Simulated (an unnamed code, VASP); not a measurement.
**YGeF5 in VASP and in the unnamed code**

The input INCAR:

```
SYSTEM = YGeF5
PREC = Accurate
ENCUT = 600
EDIFF = 1E-7
ISMEAR = 0
SIGMA = 0.1
LREAL = .False.
LASPH = .True.
NELM = 100
ALGO = Normal
ISIF = 3
LWAVE = .False.
LCHARG = .False.
GGA = PE
IBRION = 2
NSW = 90
EDIFFG = -0.04
```

The input KPOINTS:

```
regular mesh
0
Gamma
  4 4 4
  0 0 0
```

The input POSCAR:

```
YGeF5
1.0
    0.0000000000      3.6500689100      3.6500689100
    3.6500689100      0.0000000000      3.6500689100
    3.6500689100      3.6500689100      0.0000000000
Y Ge F
1 1 5
Direct
    0.7500000000      0.7500000000      0.7500000000
    0.5000000000      0.5000000000      0.5000000000
    0.0000000000      0.0000000000      0.0000000000
    0.3562297300      0.3562297300      0.3562297300
    0.3562297300      0.3562297300      0.9313108100
    0.3562297300      0.9313108100      0.3562297300
    0.9313108100      0.3562297300      0.3562297300
```

Input for the unnamed code:

```yaml
crystal:
  lattice:
    - [0.0, 3.65006891, 3.65006891]
    - [3.65006891, 0.0, 3.65006891]
    - [3.65006891, 3.65006891, 0.0]
  atoms:
    - { symbol: "Y", position: [0.75, 0.75, 0.75] }
    - { symbol: Ge, position: [0.5, 0.5, 0.5] }
    - { symbol: F, position: [0.0, 0.0, 0.0] }
    - { symbol: F, position: [0.35622973, 0.35622973, 0.35622973] }
    - { symbol: F, position: [0.35622973, 0.35622973, 0.93131081] }
    - { symbol: F, position: [0.35622973, 0.93131081, 0.35622973] }
    - { symbol: F, position: [0.93131081, 0.35622973, 0.35622973] }
basis:
  ecutwfc: 420
kpoints:
  mp_grid: { grid: [4, 4, 4] }
hamiltonian:
  xc: pbe
scf:
  occupations: { method: gaussian, width: 0.1 }
  lower_state_search: "off"
output:
  forces: true
  stress: true
  eigenvalues: true
relax:
  adjacent_minimum: "off"
  f_tol: 0.04
  max_steps: 70
  cell: { stress_tol: 0.4 }
```

Alike in both runs: task relaxation of cell and atoms; functional PBE; k mesh 4 × 4 × 4; occupations gaussian, width 0.1 eV; no spin polarisation.

```csv
,VASP,unnamed code
version,VASP 6.6.1,unnamed code
potentials or method,"VASP PAW PBE potentials, release 64 (Y_sv, Ge_d, F), cutoff 600 eV","scalar-relativistic, plane waves, PAW"
valence electrons in the cell,60,60
```

VASP gave:

* gap on the k mesh at the Fermi level, each at its own relaxed structure (eV): 0.59
* relaxed volume (Å³/atom): 16.33
* relaxed length of the cell vector where the two differ most in proportion (Å): 5.447

Question: Which values does the unnamed code return?

Answer: gap on the k mesh at the Fermi level, each at its own relaxed structure (eV): 0.59; relaxed volume (Å³/atom): 16.33; relaxed length of the cell vector where the two differ most in proportion (Å): 5.448.

Noted on VASP's run: the volume moved by over 15 %.

How long it took:

- unnamed code: 24 s of wall time on 1 thread of an Intel Xeon Platinum 8375C (Ice Lake), started by `dft run input.yaml --threads 1 --pin off --max-ram 2048MiB --backend cpu --events-out ev --progress --plain --runs-dir out`.

Each run was timed once on a shared host, so it is rough. The unnamed code's time covers its whole relaxation, of 8 steps. The unnamed code was a development build. These times show the scale of the cost.
